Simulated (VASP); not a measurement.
# GaN (P6_3mc) in VASP: further runs, part 2 of 2

VASP 6.6.1.

**3. Single point, PBE**

INCAR reads:

```
ALGO = Normal
EDIFF = 1E-6
ENCUT = 600
GGA = PE
GGA_COMPAT = False
ISIF = 2
ISMEAR = 0
LASPH = True
LCHARG = False
LREAL = False
LWAVE = False
NBANDS = 26
NELM = 120
PREC = Accurate
SIGMA = 0.02
```

KPOINTS reads:

```
k-points
0
Gamma
  12 12 6
```

POSCAR reads:

```
GaN
1.0
    3.1899999780      0.0000000000      0.0000000000
   -1.5949999890      2.7626210190      0.0000000000
    0.0000000000      0.0000000000      5.1900000000
Ga N
2 2
Direct
    0.3333333333      0.6666666667      0.0000000000
    0.6666666667      0.3333333333      0.5000000000
    0.3333333333      0.6666666667      0.3770000000
    0.6666666667      0.3333333333      0.8770000000
```

Potentials or basis: VASP PAW PBE potentials, release 64 (Ga_d, N).

Command:

```console
cat potpaw_PBE.64/Ga_d/POTCAR potpaw_PBE.64/N/POTCAR > POTCAR
mpirun -np 1 vasp_std > vasp.out
```

OUTCAR:

```text
EDIFF = 1E-6
   ENCUT = 600
   GGA = PE
   ISIF = 2
   ISMEAR = 0
   LASPH = True
   LREAL = False
   NELM = 120
   PREC = Accurate

 ion  position               nearest neighbor table
   1  0.333  0.667  0.000-   4 1.95   4 1.95   4 1.95   3 1.96
   2  0.667  0.333  0.500-   3 1.95   3 1.95   3 1.95   4 1.96
   3  0.333  0.667  0.377-   2 1.95   2 1.95   2 1.95   1 1.96
   4  0.667  0.333  0.877-   1 1.95   1 1.95   1 1.95   2 1.96

  LATTYP: Found a hexagonal cell.
 ALAT       =     3.1899999780
 C/A-ratio  =     1.6269592589

  Lattice vectors:

 A1 = (   3.1899999780,   0.0000000000,   0.0000000000)
 A2 = (  -1.5949999890,   2.7626210190,   0.0000000000)
 A3 = (   0.0000000000,   0.0000000000,   5.1900000000)

Analysis of symmetry for initial positions (statically):
=====================================================================
 Subroutine PRICEL returns:
 Original cell was already a primitive cell.

 Routine SETGRP: Setting up the symmetry group for a
 hexagonal supercell.

 Subroutine GETGRP returns: Found 12 space group operations
 (whereof  6 operations were pure point group operations)
 out of a pool of 24 trial point group operations.

The static configuration has the point symmetry C_3v.
 The point group associated with its full space group is C_6v.

Analysis of symmetry for dynamics (positions and initial velocities):
=====================================================================
 Subroutine PRICEL returns:
 Original cell was already a primitive cell.

 Routine SETGRP: Setting up the symmetry group for a
 hexagonal supercell.

 Subroutine GETGRP returns: Found 12 space group operations
 (whereof  6 operations were pure point group operations)
 out of a pool of 24 trial point group operations.

The dynamic configuration has the point symmetry C_3v.
 The point group associated with its full space group is C_6v.

 Subroutine INISYM returns: Found 12 space group operations
 (whereof  6 operations are pure point group operations),
 and found     1 'primitive' translations

----------------------------------------------------------------------------------------

                                     Primitive cell

  volume of cell :      45.7382

  direct lattice vectors                    reciprocal lattice vectors
     3.189999978  0.000000000  0.000000000     0.313479626  0.180987546  0.000000000
    -1.594999989  2.762621019  0.000000000     0.000000000  0.361975093  0.000000000
     0.000000000  0.000000000  5.190000000     0.000000000  0.000000000  0.192678227

  length of vectors
     3.189999978  3.189999978  5.190000000     0.361975093  0.361975093  0.192678227

  position of ions in fractional coordinates (direct lattice)
     0.333333333  0.666666667  0.000000000
     0.666666667  0.333333333  0.500000000
     0.333333333  0.666666667  0.377000000
     0.666666667  0.333333333  0.877000000

  ion indices of the primitive-cell ions
   primitive index   ion index
                 1           1
                 2           2
                 3           3
                 4           4

----------------------------------------------------------------------------------------

 KPOINTS: k-points

Automatic generation of k-mesh.
 Grid dimensions read from file:
 generate k-points for:   12   12    6

 Generating k-lattice:

  Cartesian coordinates                     Fractional coordinates (reciprocal lattice)
     0.026123302  0.015082296  0.000000000     0.083333333  0.000000000  0.000000000
     0.000000000  0.030164591  0.000000000     0.000000000  0.083333333  0.000000000
     0.000000000  0.000000000  0.032113038     0.000000000  0.000000000  0.166666667

  Length of vectors
     0.030164591  0.030164591  0.032113038

  Shift w.r.t. Gamma in fractional coordinates (k-lattice)
     0.000000000  0.000000000  0.000000000

 Subroutine IBZKPT returns following result:
 ===========================================

 Found     76 irreducible k-points:

 Following reciprocal coordinates:
            Coordinates               Weight
  0.000000  0.000000  0.000000      1.000000
  0.083333 -0.000000  0.000000      6.000000
  0.166667 -0.000000  0.000000      6.000000
  0.250000 -0.000000  0.000000      6.000000
  0.333333  0.000000  0.000000      6.000000
  0.416667  0.000000  0.000000      6.000000
[... 16 lines left out ...]
  0.250000 -0.000000  0.166667     12.000000
  0.333333  0.000000  0.166667     12.000000
 [... further k-points ...]
   k-points           NKPTS =     76   k-points in BZ     NKDIM =     76   number of bands    NBANDS=     26
   number of dos      NEDOS =    301   number of ions     NIONS =      4
   total plane-waves  NPLWV =  32928
   dimension x,y,z NGX =    28 NGY =   28 NGZ =   42
   dimension x,y,z NGXF=    56 NGYF=   56 NGZF=   84
   ions per type =               2   2
   NGX,Y,Z   is equivalent  to a cutoff of  14.59, 14.59, 13.45 a.u.
   NGXF,Y,Z  is equivalent  to a cutoff of  29.18, 29.18, 26.91 a.u.
 SYSTEM =  unknown system
   PREC   = accura    normal or accurate (medium, high low for compatibility)
   ISTART =      0    job   : 0-new  1-cont  2-samecut
   ICHARG =      2    charge: 1-file 2-atom 10-const
   ISPIN  =      1    spin polarized calculation?
   LNONCOLLINEAR =      F non collinear calculations
   LSORBIT =      F    spin-orbit coupling
   LASPH  =      T    aspherical Exc in radial PAW
   ENCUT  =  600.0 eV  44.10 Ry    6.64 a.u.   6.37  6.37 10.37*2*pi/ulx,y,z
   NELM   =    120;   NELMIN=  2; NELMDL= -5     # of ELM steps
   EDIFF  = 0.1E-05   stopping-criterion for ELM
   LREAL  =      F    real-space projection
   EDIFFG = 0.1E-04   stopping-criterion for IOM
   NSW    =      0    number of steps for IOM
   IBRION =     -1    ionic relax: 0-MD 1-quasi-New 2-CG
   NFREE  =      0    steps in history (QN), initial steepest desc. (CG)
   ISIF   =      2    stress and relaxation
   ISYM   =      2    0-nonsym 1-usesym 2-fastsym
   POTIM  = 0.5000    time-step for ionic-motion
   TEBEG  =    0.0;   TEEND  =   0.0 temperature during run
   PSTRESS=    0.0 pullay stress
   NELECT =      36.0000    total number of electrons
   NUPDOWN=      -1.0000    fix difference up-down
   EMIN   =  10.00;   EMAX   =-10.00  energy-range for DOS
   EFERMI =   0.00;   METHOD = LEGACY
   ISMEAR =     0;   SIGMA  =   0.02  broadening in eV -4-tet -1-fermi 0-gaus
   EFERMI_NEDOS =   21; number of points for ismear=-14 and -15
   IALGO  =     38    algorithm
   IMIX   =      4    mixing-type and parameters
     AMIX     =   0.40;   BMIX     =  1.00
     AMIX_MAG =   1.60;   BMIX_MAG =  1.00
  volume/ion in A,a.u.               =      11.43        77.16
  Fermi-wavevector in a.u.,A,eV,Ry     =   1.511527  2.856372 31.085415  2.284714
  Thomas-Fermi vector in A             =   2.621572
   LORBIT       =      0    0 simple, 1 ext, 2 COOP (PROOUT), +10 PAW based schemes
   GGA     = PE    functional components
   LHFCALC =     F    Hartree Fock is set to
   AEXX    =    0.0000 exact exchange contribution
   IVDW    =     0    specifies the selected vdW correction
   LEPSILON=     F    determine dielectric tensor
   LRPA    =     F    only Hartree local field effects (RPA)
 non-spin polarized calculation
 Gauss-broadening in eV      SIGMA  =   0.02
  energy-cutoff  :      600.00
  volume of cell :       45.74
 maximum number of plane-waves:      1550
 NGX is ok and might be reduce to    28

 number of electron      35.9999996 magnetization

 Free energy of the ion-electron system (eV)
  ---------------------------------------------------
  ext. energy  EPLUGINS =         0.00000000
  ---------------------------------------------------
  free energy    TOTEN  =       -24.30929924 eV

  energy without entropy =      -24.30929924  energy(sigma->0) =      -24.30929924

 E-fermi :   5.4477     XC(G=0): -11.6635

 val. band max:        5.3036830365   @ k =   0.0000   0.0000   0.0000
 cond. band min:       7.2124225075   @ k =   0.0000   0.0000   0.0000
 fundamental gap:      1.9087394711
 Fermi energy:         5.4477019668

 k-point     1 :       0.0000    0.0000    0.0000
  band No.  band energies     occupation
      1     -10.6639      2.00000
      2      -9.7469      2.00000
      3      -8.1304      2.00000
      4      -8.1158      2.00000
      5      -8.1158      2.00000
      6      -8.0546      2.00000
[... 685 lines left out ...]
     25      16.6357      0.00000
     26      18.3938      0.00000

 [... further k-points ...]

------------------------ aborting loop because EDIFF is reached ----------------------------------------

  FORCE on cell =-STRESS in cart. coord.  units (eV):
  Direction    XX          YY          ZZ          XY          YZ          ZX
  --------------------------------------------------------------------------------------
  -------------------------------------------------------------------------------------
  Total        1.4060630      1.4060630      1.5069846      0.0000000      0.0000000      0.0000000
  in kB       49.2533778     49.2533778     52.7885877      0.0000000      0.0000000      0.0000000
  external PRESSURE =      50.4317811 kB  Pullay stress =       0.0000000 kB

 VOLUME and BASIS-vectors are now :
 -----------------------------------------------------------------------------
  energy-cutoff  :      600.00
  volume of cell :       45.74
      direct lattice vectors                 reciprocal lattice vectors
     3.189999978  0.000000000  0.000000000     0.313479626  0.180987546  0.000000000
    -1.594999989  2.762621019  0.000000000     0.000000000  0.361975093  0.000000000
     0.000000000  0.000000000  5.190000000     0.000000000  0.000000000  0.192678227

 POSITION                                       TOTAL-FORCE (eV/Angst)
 -----------------------------------------------------------------------------------
     -0.00000      1.84175      0.00000         0.000000      0.000000      0.007748
      1.59500      0.92087      2.59500         0.000000      0.000000      0.007748
     -0.00000      1.84175      1.95663        -0.000000      0.000000     -0.007748
      1.59500      0.92087      4.55163         0.000000      0.000000     -0.007748
 -----------------------------------------------------------------------------------
    total drift:                               -0.000000     -0.000000     -0.000465

  FREE ENERGIE OF THE ION-ELECTRON SYSTEM (eV)
  ---------------------------------------------------
  free  energy   TOTEN  =       -24.3092992433 eV

  energy  without entropy=      -24.3092992433  energy(sigma->0) =      -24.30929924
```

OSZICAR:

```text
N       E                     dE             d eps       ncg     rms          rms(c)
DAV:   1     0.299037677786E+03    0.29904E+03   -0.19024E+04  4306   0.280E+03
DAV:   2     0.112710862476E+02   -0.28777E+03   -0.27072E+03  4264   0.531E+02
DAV:   3    -0.269353974727E+02   -0.38206E+02   -0.37659E+02  4680   0.152E+02
DAV:   4    -0.282974940875E+02   -0.13621E+01   -0.13558E+01  4780   0.308E+01
DAV:   5    -0.283236805023E+02   -0.26186E-01   -0.26163E-01  4826   0.414E+00    0.109E+01
DAV:   6    -0.242255816530E+02    0.40981E+01   -0.10060E+01  6544   0.496E+01    0.301E+00
DAV:   7    -0.243275234671E+02   -0.10194E+00   -0.14531E+00  4156   0.958E+00    0.269E+00
DAV:   8    -0.243230911296E+02    0.44323E-02   -0.14740E-01  6448   0.523E+00    0.792E-01
DAV:   9    -0.243087744110E+02    0.14317E-01   -0.48706E-02  6474   0.376E+00    0.346E-01
DAV:  10    -0.243093440388E+02   -0.56963E-03   -0.42866E-03  4172   0.461E-01    0.617E-02
DAV:  11    -0.243092998625E+02    0.44176E-04   -0.50411E-04  5716   0.423E-01    0.426E-02
DAV:  12    -0.243093015675E+02   -0.17049E-05   -0.55847E-05  4212   0.563E-02    0.371E-02
DAV:  13    -0.243093017346E+02   -0.16715E-06   -0.70475E-05  5870   0.843E-02    0.419E-02
DAV:  14    -0.243092998632E+02    0.18715E-05   -0.10303E-05  4132   0.252E-02    0.220E-02
DAV:  15    -0.243092992433E+02    0.61987E-06   -0.17628E-06  3462   0.879E-03
   1 F= -.24309299E+02 E0= -.24309299E+02  d E =-.789133E-27
```

It took 2 min on 1 thread of Intel Xeon 8481C, shared host; peak memory 0.23 GiB.

What came out:

* Free energy: -24.3093 eV
* Pressure: 5.0 GPa
* Largest force: 0.008 eV/Å
* Band gap on the k mesh: 1.91 eV

Forces on the atoms (eV/Å):
```
Ga   0.000  0.000  0.008
Ga   0.000  0.000  0.008
N    0.000  0.000 -0.008
N    0.000  0.000 -0.008
```

Levels at points of the mesh, in eV from the valence-band top:
| k point | band 15 | band 16 | band 17 | band 18 | band 19 | band 20 | band 21 | band 22 |
| --- | --- | --- | --- | --- | --- | --- | --- | --- |
| (0.00, 0.00, 0.00) | -1.03 | -0.03 | 0.00 | 0.00 | 1.91 | 4.24 | 9.20 | 9.88 |
| (0.50, 0.00, 0.00) | -4.19 | -2.74 | -2.19 | -1.00 | 5.06 | 5.56 | 6.06 | 8.58 |
| (0.00, 0.00, 0.50) | -0.53 | -0.53 | -0.53 | -0.53 | 4.24 | 4.24 | 8.47 | 8.47 |
| (0.50, 0.00, 0.50) | -1.94 | -1.94 | -1.88 | -1.88 | 4.41 | 4.41 | 7.76 | 7.76 |

Caveat: the cell stands under pressure.
